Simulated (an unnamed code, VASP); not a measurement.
WS3 in VASP and in the unnamed code

```xyz
4
Lattice="-2.4053 2.4053 2.7752 2.4053 -2.4053 2.7752 2.4053 2.4053 -2.7752" Properties=species:S:1:pos:R:3 pbc="T T T"
W     0.0000    0.0000    0.0000
S     0.0000    2.4053    0.0000
S     2.4053    0.0000    0.0000
S     0.0000    0.0000    2.7752
```

Alike in both runs: functional PBE; k mesh 4 × 4 × 4; occupations gaussian, width 0.15 eV; no spin polarisation.

The unnamed code relaxed the structure, and its values are those at the end. VASP's run is a single point on that final structure, the one shown.

|  | VASP | unnamed code |
| --- | --- | --- |
| version | VASP 6.6.1 | unnamed code |
| potentials or method | VASP PAW PBE potentials, release 64 (W_sv, S), cutoff 500 eV | scalar-relativistic, plane waves, PAW |
| valence electrons in the cell | 32 | 32 |

```csv
,VASP,unnamed code,unnamed code less VASP
gap on the k mesh at the Fermi level (eV),none,none,-
pressure (GPa),0.6,0.6,0.00
```

A gap of «none» marks a metal or a gap that the smearing closes. With one functional, cell and mesh, what is left measures potentials, basis and numerics.

The k mesh is coarse, so the values compare programs but aren't converged. Spin-orbit coupling is off throughout.

Time and hardware:

- unnamed code: 13 s of wall time on 1 thread of an Arm Neoverse V1, started by `dft run input.yaml --threads 1 --pin off --max-ram 2560MiB --backend cpu --events-out ev --progress --plain --runs-dir out`.

Each run was timed once on a shared host, so it is rough. The unnamed code's time covers its whole relaxation, of 8 steps. The unnamed code was a development build. These times show the scale of the cost.
